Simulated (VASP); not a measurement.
# BaTiO3 (R3m) in VASP: single point with PBE

Aim: the single point of BaTiO3 with PBE.

Program: VASP 6.6.1. These are calculated values, not measurements. Logs are shortened: lines on timing, memory, paths and dates and some standing lists are left out, and cuts for length are marked.

## (1) The cell of the first run

The structure is trigonal, space group R3m (No. 160). Conventional cell: a = 5.726 Å, b = 5.726 Å, c = 7.069 Å, α = 90.00°, β = 90.00°, γ = 120.00°. Ba (site symmetry 3m) has 12 O at 2.78 to 2.98 Å and 8 Ti at 3.43 to 3.64 Å within 3.7 Å. Within 2.5 Å of Ti (site symmetry 3m) lie 6 O at 1.87 to 2.21 Å. O (site symmetry m) has 2 Ti at 1.87 to 2.21 Å within 2.5 Å.

## (2) Single point, PBE

POSCAR reads:

```
BaTiO3
1.0
    2.8630706680      1.6529946209      2.3563003660
   -2.8630706680      1.6529946209      2.3563003660
    0.0000000000     -3.3059892418      2.3563003660
Ba Ti O
1 1 3
Direct
    0.0049545184      0.0049545184      0.0049545184
    0.5191875185      0.5191875185      0.5191875185
    0.4883938476      0.4883938476      0.9777702680
    0.4883938476      0.9777702680      0.4883938476
    0.9777702680      0.4883938476      0.4883938476
```

INCAR.step1 reads:

```
SYSTEM = BaTiO3
ALGO = Normal ; EDIFF = 1E-6
ENCUT = 1000 ; GGA = PE
GGA_COMPAT = .False. ; ISIF = 2
ISMEAR = 0 ; LASPH = .True.
LCHARG = .True. ; LMAXMIX = 4
LORBIT = 11 ; LREAL = .False.
LWAVE = .False. ; NBANDS = 28
NEDOS = 2001 ; NELM = 120
PREC = Accurate ; SIGMA = 0.02
```

KPOINTS.step1 reads:

```
k-points
0
Gamma
  6 6 6
  0 0 0
```

INCAR.step2 reads:

```
SYSTEM = BaTiO3
ALGO = Normal ; EDIFF = 1E-6
ENCUT = 1000 ; GGA = PE
GGA_COMPAT = .False. ; ICHARG = 11
ISIF = 2 ; ISMEAR = -5
LASPH = .True. ; LCHARG = .False.
LMAXMIX = 4 ; LORBIT = 10
LREAL = .False. ; LWAVE = .False.
NEDOS = 1001 ; NELM = 120
PREC = Accurate ; SIGMA = 0.02
```

KPOINTS.step2 reads:

```
k-points
0
Gamma
  9 9 9
  0 0 0
```

Potentials or basis: VASP PAW PBE potentials, release 64 (Ba_sv, Ti_sv, O_h).

Launch:

```bash
$ cat potpaw_PBE.64/Ba_sv/POTCAR potpaw_PBE.64/Ti_sv/POTCAR potpaw_PBE.64/O_h/POTCAR > POTCAR
$ cp INCAR.step1 INCAR
$ cp KPOINTS.step1 KPOINTS
$ mpirun -np 1 vasp_std > vasp.out
$ cp INCAR.step2 INCAR
$ cp KPOINTS.step2 KPOINTS
$ mpirun -np 1 vasp_std > vasp.out
```

OUTCAR:

```text
SYSTEM = BaTiO3
   EDIFF = 1E-6
   ENCUT = 1000
   GGA = PE
   ICHARG = 11
   ISIF = 2
   ISMEAR = -5
   LASPH = .True.
   LORBIT = 10
   LREAL = .False.
   NELM = 120
   PREC = Accurate

 ion  position               nearest neighbor table
   1  0.005  0.005  0.005-   4 2.78   5 2.78   3 2.78   3 2.87   3 2.87   4 2.87   5 2.87   5 2.87
                             4 2.87   5 2.98   4 2.98   3 2.98   2 3.43   2 3.48   2 3.48   2 3.48
   2  0.519  0.519  0.519-   4 1.87   5 1.87   3 1.87   4 2.21   5 2.21   3 2.21   1 3.43   1 3.48
                             1 3.48   1 3.48   1 3.54   1 3.54   1 3.54   1 3.64
   3  0.488  0.488  0.978-   2 1.87   2 2.21   1 2.78   1 2.87   1 2.87   1 2.98
   4  0.488  0.978  0.488-   2 1.87   2 2.21   1 2.78   1 2.87   1 2.87   1 2.98
   5  0.978  0.488  0.488-   2 1.87   2 2.21   1 2.78   1 2.87   1 2.87   1 2.98

  LATTYP: Found a trigonal (rhomboedric) cell.
 ALAT       =     4.0597680083
 COS(alpha) =     0.0053009638

  Lattice vectors:

 A1 = (   2.8630706680,   1.6529946209,   2.3563003660)
 A2 = (  -2.8630706680,   1.6529946209,   2.3563003660)
 A3 = (   0.0000000000,  -3.3059892418,   2.3563003660)

Analysis of symmetry for initial positions (statically):
=====================================================================
 Subroutine PRICEL returns:
 Original cell was already a primitive cell.

 Routine SETGRP: Setting up the symmetry group for a
 trigonal (rhombohedral) supercell.

 Subroutine GETGRP returns: Found  6 space group operations
 (whereof  6 operations were pure point group operations)
 out of a pool of 12 trial point group operations.

The static configuration has the point symmetry C_3v.

Analysis of symmetry for dynamics (positions and initial velocities):
=====================================================================
 Subroutine PRICEL returns:
 Original cell was already a primitive cell.

 Routine SETGRP: Setting up the symmetry group for a
 trigonal (rhombohedral) supercell.

 Subroutine GETGRP returns: Found  6 space group operations
 (whereof  6 operations were pure point group operations)
 out of a pool of 12 trial point group operations.

The dynamic configuration has the point symmetry C_3v.

 Subroutine INISYM returns: Found  6 space group operations
 (whereof  6 operations are pure point group operations),
 and found     1 'primitive' translations

----------------------------------------------------------------------------------------

                                     Primitive cell

  volume of cell :      66.9091

  direct lattice vectors                    reciprocal lattice vectors
     2.863070668  1.652994621  2.356300366     0.174637673  0.100827108  0.141464704
    -2.863070668  1.652994621  2.356300366    -0.174637673  0.100827108  0.141464704
     0.000000000 -3.305989242  2.356300366     0.000000000 -0.201654215  0.141464704

  length of vectors
     4.059768008  4.059768008  4.059768008     0.246326379  0.246326379  0.246326379

  position of ions in fractional coordinates (direct lattice)
     0.004954518  0.004954518  0.004954518
     0.519187518  0.519187518  0.519187518
     0.488393848  0.488393848  0.977770268
     0.488393848  0.977770268  0.488393848
     0.977770268  0.488393848  0.488393848

  ion indices of the primitive-cell ions
   primitive index   ion index
                 1           1
                 2           2
                 3           3
                 4           4
                 5           5

----------------------------------------------------------------------------------------

 KPOINTS: k-points

Automatic generation of k-mesh.
 Grid dimensions read from file:
 generate k-points for:    9    9    9

 Generating k-lattice:

  Cartesian coordinates                     Fractional coordinates (reciprocal lattice)
     0.019404186  0.011203012  0.015718300     0.111111111  0.000000000  0.000000000
    -0.019404186  0.011203012  0.015718300     0.000000000  0.111111111  0.000000000
     0.000000000 -0.022406024  0.015718300     0.000000000  0.000000000  0.111111111

  Length of vectors
     0.027369598  0.027369598  0.027369598

  Shift w.r.t. Gamma in fractional coordinates (k-lattice)
     0.000000000  0.000000000  0.000000000

 TETIRR: Found    369 inequivalent tetrahedra from     4374

 Subroutine IBZKPT returns following result:
 ===========================================

 Found     85 irreducible k-points:

 Following reciprocal coordinates:
            Coordinates               Weight
  0.000000  0.000000  0.000000      1.000000
  0.111111  0.000000  0.000000      6.000000
  0.222222  0.000000 -0.000000      6.000000
  0.333333 -0.000000 -0.000000      6.000000
  0.444444  0.000000 -0.000000      6.000000
  0.111111  0.111111  0.000000      6.000000
[... 16 lines left out ...]
 -0.333333  0.333333  0.000000      6.000000
  0.444444  0.444444 -0.000000      6.000000
 [... further k-points ...]
   k-points           NKPTS =     85   k-points in BZ     NKDIM =     85   number of bands    NBANDS=     24
   number of dos      NEDOS =   1001   number of ions     NIONS =      5
   total plane-waves  NPLWV =  74088
   dimension x,y,z NGX =    42 NGY =   42 NGZ =   42
   dimension x,y,z NGXF=    84 NGYF=   84 NGZF=   84
   ions per type =               1   1   3
   NGX,Y,Z   is equivalent  to a cutoff of  17.20, 17.20, 17.20 a.u.
   NGXF,Y,Z  is equivalent  to a cutoff of  34.40, 34.40, 34.40 a.u.
 SYSTEM =  BaTiO3
   PREC   = accura    normal or accurate (medium, high low for compatibility)
   ISTART =      0    job   : 0-new  1-cont  2-samecut
   ICHARG =     11    charge: 1-file 2-atom 10-const
   ISPIN  =      1    spin polarized calculation?
   LNONCOLLINEAR =      F non collinear calculations
   LSORBIT =      F    spin-orbit coupling
   LASPH  =      T    aspherical Exc in radial PAW
   ENCUT  = 1000.0 eV  73.50 Ry    8.57 a.u.  10.47 10.47 10.47*2*pi/ulx,y,z
   NELM   =    120;   NELMIN=  2; NELMDL=  0     # of ELM steps
   EDIFF  = 0.1E-05   stopping-criterion for ELM
   LREAL  =      F    real-space projection
   EDIFFG = 0.1E-04   stopping-criterion for IOM
   NSW    =      0    number of steps for IOM
   IBRION =     -1    ionic relax: 0-MD 1-quasi-New 2-CG
   NFREE  =      0    steps in history (QN), initial steepest desc. (CG)
   ISIF   =      2    stress and relaxation
   ISYM   =      2    0-nonsym 1-usesym 2-fastsym
   POTIM  = 0.5000    time-step for ionic-motion
   TEBEG  =    0.0;   TEEND  =   0.0 temperature during run
   PSTRESS=    0.0 pullay stress
   NELECT =      40.0000    total number of electrons
   NUPDOWN=      -1.0000    fix difference up-down
   EMIN   =  10.00;   EMAX   =-10.00  energy-range for DOS
   EFERMI =   0.00;   METHOD = LEGACY
   ISMEAR =    -5;   SIGMA  =   0.02  broadening in eV -4-tet -1-fermi 0-gaus
   EFERMI_NEDOS =   21; number of points for ismear=-14 and -15
   IALGO  =     38    algorithm
   IMIX   =      4    mixing-type and parameters
     AMIX     =   0.40;   BMIX     =  1.00
     AMIX_MAG =   1.60;   BMIX_MAG =  1.00
  volume/ion in A,a.u.               =      13.38        90.31
  Fermi-wavevector in a.u.,A,eV,Ry     =   1.379112  2.606145 25.877618  1.901951
  Thomas-Fermi vector in A             =   2.504112
   LORBIT       =     10    0 simple, 1 ext, 2 COOP (PROOUT), +10 PAW based schemes
   GGA     = PE    functional components
   LHFCALC =     F    Hartree Fock is set to
   AEXX    =    0.0000 exact exchange contribution
   IVDW    =     0    specifies the selected vdW correction
   LEPSILON=     F    determine dielectric tensor
   LRPA    =     F    only Hartree local field effects (RPA)
 non-spin polarized calculation
 Fermi weights with tetrahedron method with Bloechl corrections
  energy-cutoff  :     1000.00
  volume of cell :       66.91
 maximum number of plane-waves:      4837
 NGX is ok and might be reduce to    42

 number of electron      39.9999999 magnetization

 Free energy of the ion-electron system (eV)
  ---------------------------------------------------
  ext. energy  EPLUGINS =         0.00000000
  ---------------------------------------------------
  free energy    TOTEN  =       -40.08431522 eV

  energy without entropy =      -40.08431522  energy(sigma->0) =      -40.08431522

 E-fermi :   3.7748     XC(G=0): -11.0114

 val. band max:        3.7372128782   @ k =   0.4444   0.4444   0.4444
 cond. band min:       6.3525442020   @ k =   0.1111   0.0000   0.0000
 fundamental gap:      2.6153313239
 Fermi energy:         3.7748469033

 k-point     1 :       0.0000    0.0000    0.0000
  band No.  band energies     occupation
      1     -52.5179      2.00000
      2     -28.7735      2.00000
      3     -28.7707      2.00000
      4     -28.7707      2.00000
      5     -21.1225      2.00000
      6     -12.9327      2.00000
[... 16 lines left out ...]
     23       6.5343      0.00000
     24       8.2674      0.00000

 k-point     2 :       0.1111    0.0000    0.0000
  band No.  band energies     occupation
      1     -52.5178      2.00000
      2     -28.7771      2.00000
      3     -28.7719      2.00000
      4     -28.7705      2.00000
      5     -21.1117      2.00000
      6     -12.9342      2.00000
[... 16 lines left out ...]
     23       6.5831      0.00000
     24       8.2665      0.00000
[... 565 lines left out ...]
     23       7.5839      0.00000
     24       8.7047      0.00000

 k-point    24 :       0.4444    0.4444   -0.0000
  band No.  band energies     occupation
      1     -52.5163      2.00000
      2     -28.8117      2.00000
      3     -28.8100      2.00000
      4     -28.7684      2.00000
      5     -20.9699      2.00000
      6     -12.6052      2.00000
[... 16 lines left out ...]
     23       7.8580      0.00000
     24       8.6730      0.00000

 [... further k-points ...]

------------------------ aborting loop because EDIFF is reached ----------------------------------------

  FORCE on cell =-STRESS in cart. coord.  units (eV):
  Direction    XX          YY          ZZ          XY          YZ          ZX
  --------------------------------------------------------------------------------------
  -------------------------------------------------------------------------------------
  Total        0.6783324      0.6783324      0.6631082      0.0000000      0.0000000      0.0000000
  in kB       16.2430562     16.2430562     15.8785041      0.0000000      0.0000000      0.0000000
  external PRESSURE =      16.1215389 kB  Pullay stress =       0.0000000 kB

 VOLUME and BASIS-vectors are now :
 -----------------------------------------------------------------------------
  energy-cutoff  :     1000.00
  volume of cell :       66.91
      direct lattice vectors                 reciprocal lattice vectors
     2.863070668  1.652994621  2.356300366     0.174637673  0.100827108  0.141464704
    -2.863070668  1.652994621  2.356300366    -0.174637673  0.100827108  0.141464704
     0.000000000 -3.305989242  2.356300366     0.000000000 -0.201654215  0.141464704

 POSITION                                       TOTAL-FORCE (eV/Angst)
 -----------------------------------------------------------------------------------
      0.00000      0.00000      0.03502         0.000000      0.000000     -0.045503
      0.00000      0.00000      3.67009         0.000000      0.000000     -0.048116
      0.00000     -1.61787      4.60553         0.000000     -0.015029      0.031206
     -1.40112      0.80894      4.60553        -0.013016      0.007515      0.031206
      1.40112      0.80894      4.60553         0.013016      0.007515      0.031206
 -----------------------------------------------------------------------------------
    total drift:                               -0.000000     -0.000002     -0.001774

  FREE ENERGIE OF THE ION-ELECTRON SYSTEM (eV)
  ---------------------------------------------------
  free  energy   TOTEN  =       -40.0843152189 eV

  energy  without entropy=      -40.0843152189  energy(sigma->0) =      -40.08431522

 total charge

# of ion       s       p       d       tot
------------------------------------------
    1        2.005   5.646   0.304   7.955
    2        2.220   6.261   1.795  10.276
    3        1.043   2.320   0.000   3.363
    4        1.043   2.320   0.000   3.363
    5        1.043   2.320   0.000   3.363
--------------------------------------------------
tot          7.356  18.866   2.099  28.321
```

Wall time 6.8 min (1 thread of Intel Xeon Platinum 8559C (Emerald Rapids), shared host); peak memory 0.52 GiB.

Results:

```
Valence electrons inside the program's atomic spheres : Ba 7.96; Ti 10.28; O 3.36
```

Caveat: spin-orbit coupling is left out, which moves the levels of the heavy elements.
